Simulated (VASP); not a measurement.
Here is a VASP 6.6.1 calculation.

POSCAR

```
SiO2
1.0
    5.0690738885      0.0000000000      0.0000000000
   -2.5345369442      4.3899467611      0.0000000000
    0.0000000000      0.0000000000      8.5584885400
Si O
4 8
Direct
    0.6666666667      0.3333333333      0.9372408170
    0.6666666667      0.3333333333      0.5627591830
    0.3333333333      0.6666666667      0.0627591830
    0.3333333333      0.6666666667      0.4372408170
    0.0000000000      0.4198523797      0.0000000000
    0.4198523797      0.4198523797      0.5000000000
    0.5801476203      0.0000000000      0.5000000000
    0.5801476203      0.5801476203      0.0000000000
    0.0000000000      0.5801476203      0.5000000000
    0.6666666667      0.3333333333      0.7500000000
    0.3333333333      0.6666666667      0.2500000000
    0.4198523797      0.0000000000      0.0000000000
```

The input INCAR.step1:

```
PREC = Accurate
ENCUT = 520
ISMEAR = 0
SIGMA = 0.02
LREAL = F
LASPH = T
NELM = 100
NBANDS = 44
GGA = PE
ALGO = Normal
EDIFF = 1E-4
LWAVE = T
LCHARG = F
```

The input INCAR.step2:

```
PREC = Accurate
ENCUT = 520
EDIFF = 1E-7
ISMEAR = 0
SIGMA = 0.02
LREAL = F
LASPH = T
NELM = 100
ALGO = Normal
ISIF = 2
LWAVE = F
LCHARG = F
METAGGA = R2SCAN
LMIXTAU = T
NBANDS = 44
ISTART = 1
```

KPOINTS

```
Automatic mesh
0
Gamma
  6 6 4
```

Potentials or basis: VASP PAW PBE potentials, release 64 (Si, O).

Run with:

```sh
$ cat potpaw_PBE.64/Si/POTCAR potpaw_PBE.64/O/POTCAR > POTCAR
$ cp INCAR.step1 INCAR
$ mpirun -np 1 vasp_std > vasp.out
$ cp INCAR.step2 INCAR
$ mpirun -np 1 vasp_std > vasp.out
```

**Question.** Estimate the pressure.

**Answer.** -0.2 GPa.

**Question.** What does it give for the band gap on the k mesh?

**Answer.** 6.16 eV (least direct gap 6.21 eV).

**Question.** Predict the largest force.

**Answer.** 0.012 eV/Å.

Forces on the atoms (eV/Å):
```
Si   0.000  0.000 -0.012
Si   0.000  0.000  0.012
Si   0.000  0.000  0.012
Si   0.000  0.000 -0.012
O    0.000  0.000  0.000
O    0.000  0.000  0.000
O    0.000  0.000  0.000
O    0.000  0.000  0.000
O    0.000  0.000  0.000
O    0.000  0.000  0.000
O    0.000  0.000  0.000
O    0.000  0.000  0.000
```

Caveat: the PAW data sets were made with another functional, which shifts forces and pressure a little. A k mesh can miss the band edges.

Time and hardware: the r2SCAN single point behind this (12 atoms in its input) needed 12 min (wall time) on one MPI rank of Intel Xeon Platinum 8259CL (Skylake/Cascade Lake). The host was shared, so the time is rough.
